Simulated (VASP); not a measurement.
# PbSO in VASP: single point with HSE06

Aim: the single point of PbSO with HSE06.

Everything below comes from runs of VASP 6.6.1. Logs are shortened: lines on timing, memory, paths and dates and some standing lists are left out, and cuts for length are marked.

## 1. The cell of the first run

The cell holds a slab with vacuum, 3 atoms: a = 3.601 Å, b = 3.655 Å, c = 29.366 Å, α = 90.00°, β = 90.00°, γ = 119.51°.

## 2. Single point, HSE06 (uniaxial y strain +2.0%)

File POSCAR:

```
PbSO
1.0
    3.6008606209      0.0000000000      0.0000000000
   -1.8004303105      3.1808055087      0.0000000000
    0.0000000000      0.0000000000     29.3658943288
Pb O S
1 1 1
Direct
   -0.0010608820     -0.0021217641      0.3137564426
    0.3351814318      0.6703628637      0.3453498416
    0.6658794502      0.3317589004      0.2603276583
```

File INCAR.step1:

```
  ALGO = Normal
  DIPOL = 0.5 0.5 0.306
  EDIFF = 1E-5
  ENCUT = 520
  GGA = PE
  IDIPOL = 3
  ISIF = 2
  ISMEAR = 0
  KPAR = 4
  LASPH = T
  LCHARG = F
  LDIPOL = T
  LREAL = F
  LWAVE = T
  NBANDS = 20
  NELM = 60
  PREC = Accurate
  SIGMA = 0.01
```

File INCAR.step2:

```
  ALGO = Normal
  DIPOL = 0.5 0.5 0.306
  EDIFF = 1E-6
  ENCUT = 520
  GGA = PE
  HFSCREEN = 0.2079
  IDIPOL = 3
  ISIF = 2
  ISMEAR = 0
  ISTART = 1
  KPAR = 4
  LASPH = T
  LCHARG = F
  LDIPOL = T
  LHFCALC = T
  LREAL = F
  LWAVE = F
  NBANDS = 20
  NELM = 60
  PREC = Accurate
  PRECFOCK = Normal
  SIGMA = 0.01
```

File KPOINTS:

```
k-points
0
Gamma
  6 6 1
```

Potentials or basis: VASP PAW PBE potentials, release 64 (Pb_d, O, S).

Run with:

```bash
> cat potpaw_PBE.64/Pb_d/POTCAR potpaw_PBE.64/O/POTCAR potpaw_PBE.64/S/POTCAR > POTCAR
> cp INCAR.step1 INCAR
> mpirun -np 4 vasp_std > vasp.out
> cp INCAR.step2 INCAR
> mpirun -np 4 vasp_std > vasp.out
```

OUTCAR:

```text
EDIFF = 1E-6
   ENCUT = 520
   GGA = PE
   HFSCREEN = 0.2079
   ISIF = 2
   ISMEAR = 0
   ISTART = 1
   LASPH = T
   LHFCALC = T
   LREAL = F
   NELM = 60
   PREC = Accurate
   PRECFOCK = Normal

 ion  position               nearest neighbor table
   1  0.999  0.998  0.314-   2 2.28   2 2.28   2 2.33   3 2.61   3 2.61   3 2.64
   2  0.335  0.670  0.345-   1 2.28   1 2.28   1 2.33
   3  0.666  0.332  0.260-   1 2.61   1 2.61   1 2.64

  LATTYP: Found a base centered orthorhombic cell.
 ALAT       =     3.6008606209
 B/A-ratio  =     1.7666918237
 C/A-ratio  =     8.1552432656

  Lattice vectors:

 A1 = (   1.8004303105,  -3.1808055087,   0.0000000000)
 A2 = (   1.8004303104,   3.1808055087,   0.0000000000)
 A3 = (   0.0000000000,   0.0000000000,  29.3658943288)

Analysis of symmetry for initial positions (statically):
=====================================================================
 Subroutine PRICEL returns:
 Original cell was already a primitive cell.

 Routine SETGRP: Setting up the symmetry group for a
 base centered orthorhombic supercell.

 Subroutine GETGRP returns: Found  2 space group operations
 (whereof  2 operations were pure point group operations)
 out of a pool of  8 trial point group operations.

The static configuration has the point symmetry C_1h.

Analysis of symmetry for dynamics (positions and initial velocities):
=====================================================================
 Subroutine PRICEL returns:
 Original cell was already a primitive cell.

 Routine SETGRP: Setting up the symmetry group for a
 base centered orthorhombic supercell.

 Subroutine GETGRP returns: Found  2 space group operations
 (whereof  2 operations were pure point group operations)
 out of a pool of  8 trial point group operations.

The dynamic configuration has the point symmetry C_1h.

 Subroutine INISYM returns: Found  2 space group operations
 (whereof  2 operations are pure point group operations),
 and found     1 'primitive' translations

----------------------------------------------------------------------------------------

                                     Primitive cell

  volume of cell :     336.3463

  direct lattice vectors                    reciprocal lattice vectors
     3.600860621  0.000000000  0.000000000     0.277711388  0.157192887  0.000000000
    -1.800430310  3.180805509  0.000000000     0.000000000  0.314385773  0.000000000
     0.000000000  0.000000000 29.365894329     0.000000000  0.000000000  0.034053109

  length of vectors
     3.600860621  3.655006565 29.365894329     0.319113175  0.314385773  0.034053109

  position of ions in fractional coordinates (direct lattice)
     0.998939118  0.997878236  0.313756443
     0.335181432  0.670362864  0.345349842
     0.665879450  0.331758900  0.260327658

  ion indices of the primitive-cell ions
   primitive index   ion index
                 1           1
                 2           2
                 3           3

----------------------------------------------------------------------------------------

 KPOINTS: k-points

Automatic generation of k-mesh.
 Grid dimensions read from file:
 generate k-points for:    6    6    1

 Generating k-lattice:

  Cartesian coordinates                     Fractional coordinates (reciprocal lattice)
     0.046285231  0.026198814  0.000000000     0.166666667  0.000000000  0.000000000
     0.000000000  0.052397629  0.000000000     0.000000000  0.166666667  0.000000000
     0.000000000  0.000000000  0.034053109     0.000000000  0.000000000  1.000000000

  Length of vectors
     0.053185529  0.052397629  0.034053109

  Shift w.r.t. Gamma in fractional coordinates (k-lattice)
     0.000000000  0.000000000  0.000000000

 Subroutine IBZKPT returns following result:
 ===========================================

 Found     13 irreducible k-points:

 Following reciprocal coordinates:
            Coordinates               Weight
  0.000000  0.000000  0.000000      1.000000
  0.166667  0.000000  0.000000      4.000000
  0.333333  0.000000  0.000000      4.000000
  0.500000  0.000000  0.000000      2.000000
  0.000000  0.166667  0.000000      2.000000
  0.166667  0.166667  0.000000      4.000000
  0.333333  0.166667  0.000000      4.000000
  0.500000  0.166667  0.000000      4.000000
 -0.333333  0.166667  0.000000      2.000000
  0.000000  0.333333  0.000000      2.000000
  0.166667  0.333333  0.000000      4.000000
  0.333333  0.333333  0.000000      2.000000
  0.000000  0.500000  0.000000      1.000000
   k-points           NKPTS =     13   k-points in BZ     NKDIM =     36   number of bands    NBANDS=     20
   number of dos      NEDOS =    301   number of ions     NIONS =      3
   total plane-waves  NPLWV = 175616
   dimension x,y,z NGX =    28 NGY =   28 NGZ =  224
   dimension x,y,z NGXF=    56 NGYF=   56 NGZF=  448
   ions per type =               1   1   1
   NGX,Y,Z   is equivalent  to a cutoff of  12.93, 12.74, 12.68 a.u.
   NGXF,Y,Z  is equivalent  to a cutoff of  25.85, 25.47, 25.36 a.u.
 SYSTEM =  unknown system
   PREC   = accura    normal or accurate (medium, high low for compatibility)
   ISTART =      1    job   : 0-new  1-cont  2-samecut
   ICHARG =      0    charge: 1-file 2-atom 10-const
   ISPIN  =      1    spin polarized calculation?
   LNONCOLLINEAR =      F non collinear calculations
   LSORBIT =      F    spin-orbit coupling
   LASPH  =      T    aspherical Exc in radial PAW
   ENCUT  =  520.0 eV  38.22 Ry    6.18 a.u.   6.70  6.80 54.60*2*pi/ulx,y,z
   NELM   =     60;   NELMIN=  2; NELMDL=  0     # of ELM steps
   EDIFF  = 0.1E-05   stopping-criterion for ELM
   LREAL  =      F    real-space projection
   EDIFFG = 0.1E-04   stopping-criterion for IOM
   NSW    =      0    number of steps for IOM
   IBRION =     -1    ionic relax: 0-MD 1-quasi-New 2-CG
   NFREE  =      0    steps in history (QN), initial steepest desc. (CG)
   ISIF   =      2    stress and relaxation
   ISYM   =      3    0-nonsym 1-usesym 2-fastsym
   POTIM  = 0.5000    time-step for ionic-motion
   TEBEG  =    0.0;   TEEND  =   0.0 temperature during run
   PSTRESS=    0.0 pullay stress
   NELECT =      26.0000    total number of electrons
   NUPDOWN=      -1.0000    fix difference up-down
   EMIN   =  10.00;   EMAX   =-10.00  energy-range for DOS
   EFERMI =   0.00;   METHOD = LEGACY
   ISMEAR =     0;   SIGMA  =   0.01  broadening in eV -4-tet -1-fermi 0-gaus
   EFERMI_NEDOS =   21; number of points for ismear=-14 and -15
   IALGO  =     38    algorithm
   IMIX   =      1    mixing-type and parameters
     AMIX     =   0.40;   BMIX     =  1.00
     AMIX_MAG =   1.60;   BMIX_MAG =  1.00
  volume/ion in A,a.u.               =     112.12       756.59
  Fermi-wavevector in a.u.,A,eV,Ry     =   0.697381  1.317860  6.617070  0.486341
  Thomas-Fermi vector in A             =   1.780693
   LORBIT       =      0    0 simple, 1 ext, 2 COOP (PROOUT), +10 PAW based schemes
   GGA     = PE    functional components
   LHFCALC =     T    Hartree Fock is set to
   PRECFOCK=normal    Normal, Fast or Accurate (Low or Medium for compatibility)
   ENCUT4O =  -1.0   cutoff for four orbital integrals eV
   NKREDX  =     1    reduce k-point grid by
   NKREDY  =     1    reduce k-point grid by
   NKREDZ  =     1    reduce k-point grid by
   AEXX    =    0.2500 exact exchange contribution
   HFSCREEN=    0.2079 screening length (either q_TF or 0.3 A-1)
   HFSCREENC=   0.2079 screening length for correlation (either q_TF or 0.3 A-1)
   ENCUTFOCK=  -1.0 apply spherical cutoff to Coloumb kernel
   IVDW    =     0    specifies the selected vdW correction
   LEPSILON=     F    determine dielectric tensor
   LRPA    =     F    only Hartree local field effects (RPA)
 non-spin polarized calculation
 Gauss-broadening in eV      SIGMA  =   0.01
  energy-cutoff  :      520.00
  volume of cell :      336.35
 maximum number of plane-waves:      9092
  NGX = 24; NGY = 24; NGZ =180

 number of electron      26.0000001 magnetization

 dipolmoment           0.000000      0.000000      0.010373 electrons x Angstroem

 Free energy of the ion-electron system (eV)
  ---------------------------------------------------
  ext. energy  EPLUGINS =         0.00000000
  ---------------------------------------------------
  free energy    TOTEN  =       -16.76044005 eV

  energy without entropy =      -16.76044005  energy(sigma->0) =      -16.76044005

 E-fermi :  -5.1603     XC(G=0):  -1.7471

 val. band max:       -5.2146155210   @ k =   0.0000   0.0000   0.0000
 cond. band min:      -4.3226283712   @ k =   0.0000   0.0000   0.0000
 fundamental gap:      0.8919871498
 Fermi energy:        -5.1603092206

 k-point     1 :       0.0000    0.0000    0.0000
  band No.  band energies     occupation
      1     -24.9219      2.00000
      2     -23.1322      2.00000
      3     -23.1258      2.00000
      4     -22.9220      2.00000
      5     -22.9206      2.00000
      6     -22.8356      2.00000
[... 12 lines left out ...]
     19       2.2956      0.00000
     20       2.5775      0.00000

 k-point     2 :       0.1667    0.0000    0.0000
  band No.  band energies     occupation
      1     -24.9277      2.00000
      2     -23.1287      2.00000
      3     -23.0887      2.00000
      4     -22.9496      2.00000
      5     -22.9131      2.00000
      6     -22.7123      2.00000
[... 12 lines left out ...]
     19       2.6811      0.00000
     20       2.7906      0.00000
[... 212 lines left out ...]
      3     -22.9567      2.00000
      4     -22.9192      2.00000
      5     -22.9006      2.00000
      6     -21.8693      2.00000
[... 12 lines left out ...]
     19       5.5973      0.00000
     20       5.6700      0.00000

 k-point    13 :       0.0000    0.5000    0.0000
  band No.  band energies     occupation
      1     -25.0498      2.00000
      2     -23.0544      2.00000
      3     -23.0526      2.00000
      4     -22.8933      2.00000
      5     -22.8129      2.00000
      6     -22.2900      2.00000
[... 12 lines left out ...]
     19       4.7286      0.00000
     20       5.1682      0.00000

------------------------ aborting loop because EDIFF is reached ----------------------------------------

 vacuum level on the upper side and lower side of the slab       (xc-potential included)         0.046        -0.086

  FORCE on cell =-STRESS in cart. coord.  units (eV):
  Direction    XX          YY          ZZ          XY          YZ          ZX
  --------------------------------------------------------------------------------------
  -------------------------------------------------------------------------------------
  Total       -1.2636656     -1.6491247     -0.7329500      0.0000000      0.0642162     -0.0000000
  in kB       -6.0194401     -7.8555649     -3.4913891      0.0000000      0.3058923     -0.0000000
  external PRESSURE =      -5.7887981 kB  Pullay stress =       0.0000000 kB

 VOLUME and BASIS-vectors are now :
 -----------------------------------------------------------------------------
  energy-cutoff  :      520.00
  volume of cell :      336.35
      direct lattice vectors                 reciprocal lattice vectors
     3.600860621  0.000000000  0.000000000     0.277711388  0.157192887  0.000000000
    -1.800430310  3.180805509  0.000000000     0.000000000  0.314385773  0.000000000
     0.000000000  0.000000000 29.365894329     0.000000000  0.000000000  0.034053109

 POSITION                                       TOTAL-FORCE (eV/Angst)
 -----------------------------------------------------------------------------------
      1.80043      3.17406      9.21374         0.000000     -0.009613     -0.123426
     -0.00000      2.13229     10.14151        -0.000000      0.031576     -0.197990
      1.80043      1.05526      7.64475         0.000000     -0.021963      0.321416
 -----------------------------------------------------------------------------------
    total drift:                                0.000004      0.000109     -0.000604

  FREE ENERGIE OF THE ION-ELECTRON SYSTEM (eV)
  ---------------------------------------------------
  free  energy   TOTEN  =       -16.7604400545 eV

  energy  without entropy=      -16.7604400545  energy(sigma->0) =      -16.76044005

 vacuum level on the upper side and lower side of the slab         1.932         1.803
```

It took 23 min on 4 MPI ranks of Intel Xeon Platinum 8259CL at 2.50GHz (Skylake/Cascade Lake), shared host; peak memory 0.69 GiB.

What came out:

- Free energy: -16.7604 eV
- Largest force: 0.322 eV/Å
- Band gap on the k mesh: 0.89 eV

Forces on the atoms (eV/Å):
```
Pb   0.000 -0.010 -0.123
O    0.000  0.032 -0.198
S    0.000 -0.022  0.321
```

Caveat: the cell differs from its parent crystal (uniaxial y strain +2.0%); the PAW data sets were made with another functional, which shifts forces and pressure a little; spin-orbit coupling is left out, which moves the levels of the heavy elements.
